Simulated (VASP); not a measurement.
A run of VASP 6.6.1 is set up as follows.

The input INCAR:

```
SYSTEM = Ti3Al
ALGO = Normal
EDIFF = 1E-6
ENCUT = 520
GGA = PS
ISIF = 2
ISMEAR = 0
LASPH = .True.
LCHARG = .False.
LREAL = .False.
LWAVE = .False.
NBANDS = 28
NELM = 60
PREC = Accurate
SIGMA = 0.15
```

KPOINTS

```
k-points
0
Gamma
  15 15 6
  0 0 0
```

File POSCAR:

```
Ti3Al
1.0
    2.8954756449      0.0000000000      0.0000000000
   -1.4477378224      2.5075554645      0.0000000000
    0.0000000000      0.0000000000      9.1383350122
Ti Al
3 1
Direct
    0.6666666667      0.3333333333      0.0000000000
    0.3333333333      0.6666666667      0.7511732072
    0.3333333333      0.6666666667      0.2488267928
    0.6666666667      0.3333333333      0.5000000000
```

Potentials or basis: VASP PAW PBE potentials, release 64 (Ti_sv, Al).

The run is started by

```bash
$ cat potpaw_PBE.64/Ti_sv/POTCAR potpaw_PBE.64/Al/POTCAR > POTCAR
$ mpirun -np 1 vasp_std > vasp.out
```

Task: What does it give for the largest force?

Result: 0.013 eV/Å.

Task: Estimate the band gap on the k mesh.

Result: Zero (an odd number of electrons rules out a gap without spin polarisation).

Forces on the atoms (eV/Å):
```
Ti   0.000  0.000  0.000
Ti   0.000  0.000  0.013
Ti   0.000  0.000 -0.013
Al   0.000  0.000  0.000
```

Caveat: the PAW data sets were made with another functional, which shifts forces and pressure a little.

The PBEsol single point behind this (4 atoms in its input) needed 4.7 min on one MPI rank of Intel Xeon Platinum 8488C (Sapphire Rapids). The host was shared, so the time is rough.
